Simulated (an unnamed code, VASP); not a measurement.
One calculation of AlCr2C, two programs

```
CELL_PARAMETERS angstrom
3.81373 0.00000 0.00000
0.00000 3.81373 0.00000
0.00000 0.00000 3.54964
ATOMIC_POSITIONS crystal
Al 0.50000 0.50000 0.00000
Cr 0.50000 0.00000 0.50000
Cr 0.00000 0.50000 0.50000
C 0.00000 0.00000 0.50000
```

Alike in both runs: functional PBE; k mesh 4 × 4 × 6; occupations gaussian, width 0.1 eV; no spin polarisation.

The unnamed code relaxed the structure, and its values are those at the end. VASP's run is a single point on that final structure, the one shown.

|  | VASP | unnamed code |
| --- | --- | --- |
| version | VASP 6.6.1 | unnamed code |
| potentials or method | VASP PAW PBE potentials, release 64 (Al, Cr_pv, C) | scalar-relativistic, plane waves, PAW |
| plane-wave cutoff (eV) | 520 | 420 |
| valence electrons in the cell | 31 | 35 |

|  | VASP | unnamed code | unnamed code less VASP |
| --- | --- | --- | --- |
| gap on the k mesh at the Fermi level (eV) | none | none | - |
| pressure (GPa) | 0.1 | 0.1 | +0.02 |

A gap of «none» marks a metal or a gap that the smearing closes. The functional is the same, so the differences come from potentials, cutoffs and numerics. VASP's potentials hold 31 valence electrons a cell and the unnamed code's 35, so a difference there can come from the potentials and not from the codes.

The k mesh is coarse, so the values compare programs but aren't converged.

Time and hardware:

|  | unnamed code | VASP |
| --- | --- | --- |
| wall time | 11 s | not given |
| run on | 1 thread | 1 core |
| processor | Intel Xeon at 2.5 GHz (Skylake/Cascade Lake) | Intel Xeon 8259CL |
| launch command | `dft run input.yaml --threads 1 --pin off --max-ram 2560MiB --backend cpu --events-out ev --progress --plain --runs-dir out` | `mpirun -np 1 vasp_std > vasp.out` |

Each run was timed once on a shared host, so it is rough. The unnamed code's time covers its whole relaxation, of 3 steps. The unnamed code was a development build. These times show the scale of the cost.
